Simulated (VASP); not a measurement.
System: BaTiO3 (a cell with a defect).

```
Ti Ba O
1.0
     7.94042    0.00000    0.00000
     0.00000    7.94042    0.00000
     0.00000    0.00000    7.94042
Ti Ba O
8 8 24
Direct
  0.08549 0.08496 0.97929
  0.27370 0.27111 0.74663
  0.25360 0.76073 0.25810
  0.25589 0.75270 0.76535
  0.75159 0.25346 0.25547
  0.75593 0.25800 0.76721
  0.76192 0.76566 0.25128
  0.75574 0.75828 0.76559
  0.98246 0.98508 0.51820
  0.99632 0.51355 0.00389
  0.98893 0.52101 0.50671
  0.51070 0.99947 0.00488
  0.51568 0.99711 0.50904
  0.50473 0.50557 0.01311
  0.51488 0.51591 0.49784
  0.22922 0.25160 0.29196
  0.25226 0.25268 0.98256
  0.23252 0.16436 0.56073
  0.25410 0.70702 0.98513
  0.24946 0.78830 0.49423
  0.71303 0.25630 0.98632
  0.78772 0.25232 0.49102
  0.74326 0.74527 0.00114
  0.74315 0.74375 0.50141
  0.96448 0.19878 0.14421
  0.99508 0.23180 0.79109
  0.98897 0.75012 0.25987
  0.99138 0.74121 0.74948
  0.52556 0.24168 0.25822
  0.50385 0.25316 0.73022
  0.49202 0.76284 0.24785
  0.49486 0.74841 0.74957
  0.20322 0.97215 0.14892
  0.22738 0.98363 0.80801
  0.23814 0.53725 0.25982
  0.24720 0.49778 0.71243
  0.74363 0.99265 0.26068
  0.74325 0.99408 0.75165
  0.76031 0.49267 0.24645
  0.75003 0.49610 0.74979
```

Base run:

```yaml
Program: VASP 6.6.1
Functional: r2SCAN
Potentials_or_basis: VASP PAW PBE potentials, release 64 (Ti_sv, Ba_sv, O)
Cutoff: 580 eV
k_mesh: 1 × 1 × 1, shifted
Occupations: fermi-dirac, width 0.05 eV
Spin: no spin polarisation
```

Its results: band gap on the k mesh 2.97 eV; pressure 18.0 GPa; largest force 0.622 eV/Å.

Question: The run is repeated on the same cell with these changes: functional from r2SCAN to PBEsol; cutoff from 580 eV to 520 eV. What comes out?

Answer: Band gap on the k mesh 2.59 eV; pressure 13.9 GPa; largest force 0.485 eV/Å.

Caveats: the PAW data sets were made with another functional, which shifts forces and pressure a little; spin-orbit coupling is left out, which moves the levels of the heavy elements.

A k mesh can miss the band edges.

Wall times with 40 atoms in the input: PBEsol single point, 13 min; r2SCAN single point, 34 min. They ran on one MPI rank of AMD EPYC 7R43 (Zen 3). Launch command: `mpirun -np 1 vasp_std > vasp.out`. Each time covers all that its run computed. The hosts were shared, so the times are rough.
